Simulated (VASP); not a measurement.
Lu2BiN2, 5 atoms in the cell. The structure is tetragonal, space group I4/mmm (No. 139). Conventional cell: a = 3.944 Å, b = 3.944 Å, c = 12.596 Å, α = 90.00°, β = 90.00°, γ = 90.00°. Within 3.0 Å of N (site symmetry -4m2) lie 4 Lu at 2.30 Å and 4 N at 2.79 Å. Lu (site symmetry 4mm) has 4 N at 2.30 Å within 3.0 Å. Bi (site symmetry 4/mmm) has 10 Lu at 3.41 to 4.33 Å and 8 N at 3.72 Å and 4 Bi at 3.94 Å within 4.5 Å. 

- Program: VASP 6.6.1
- Task: relaxation of cell and atoms
- Functional: PBE
- Potentials or basis: VASP PAW PBE potentials, release 64 (N, Lu, Bi_d)
- Cutoff: 600 eV
- k mesh: 5 × 5 × 5
- Occupations: fermi-dirac, width 0.1 eV
- Spin: no spin polarisation
- Dipole correction: no
- Further INCAR settings: ALGO = Normal; EDIFF = 1e-07; IBRION = 2; EDIFFG = -0.01; NSW = 60; ISIF = 3

Potentials or basis: VASP PAW PBE potentials, release 64 (N, Lu, Bi_d).

The run is started by

```sh
$ cat potpaw_PBE.64/N/POTCAR potpaw_PBE.64/Lu/POTCAR potpaw_PBE.64/Bi_d/POTCAR > POTCAR
$ mpirun -np 1 vasp_std > vasp.out
```

Hardware: 1 thread of Oxide Virtual Turin-like Processor (shared host).

Task: How long does it take, and how much memory?

Result: It took 51 min on 1 thread of Oxide Virtual Turin-like Processor (shared host), peak memory 0.27 GiB. Counts: scf iterations 250, k points 18, ion steps 19.
